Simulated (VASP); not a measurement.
A run of VASP 6.6.1:

File INCAR:

```
SYSTEM = NaHF2
ALGO     = Normal         ! electronic algorithm
EDIFF    = 1E-7           ! SCF threshold, eV
ENCUT    = 520            ! plane-wave cutoff, eV
GGA      = CA             ! functional
ISIF     = 2              ! what is computed and relaxed
ISMEAR   = 0              ! smearing method
LASPH    = .True.         ! aspherical terms in the spheres
LCHARG   = .False.        ! write CHGCAR
LREAL    = .False.        ! projectors in reciprocal space
LWAVE    = .False.        ! write WAVECAR
NBANDS   = 19             ! bands
NELM     = 100            ! most SCF steps
PREC     = Accurate       ! precision mode
SIGMA    = 0.05           ! smearing width, eV
```

KPOINTS

```
k-points
0
Gamma
  9 9 9
  0 0 0
```

The input POSCAR:

```
NaHF2
1.0
    1.7284452171      0.9979183114      4.6388706988
   -1.7284452171      0.9979183114      4.6388706988
    0.0000000000     -1.9958366228      4.6388706988
Na H F
1 1 2
Direct
    0.1209925972     -0.0324198687     -0.0885727285
    0.5000000000      0.5000000000      0.5000000000
    0.4100000000      0.4100000000      0.4100000000
    0.5900000000      0.5900000000      0.5900000000
```

Potentials or basis: VASP PAW LDA potentials, release 64 (Na_pv, H, F).

Launch:

```bash
$ cat potpaw_LDA.64/Na_pv/POTCAR potpaw_LDA.64/H/POTCAR potpaw_LDA.64/F/POTCAR > POTCAR
$ mpirun -np 1 vasp_std > vasp.out
```

Hardware: 1 thread of Intel(R) Xeon(R) Platinum 8488C (Sapphire Rapids) (shared host).

Question: How long does it take, and how much memory?

Answer: Run time: 11 min on 1 thread of Intel(R) Xeon(R) Platinum 8488C (Sapphire Rapids), with other jobs on the host, peak memory 0.41 GiB. Counts: scf iterations 14, k points 365.
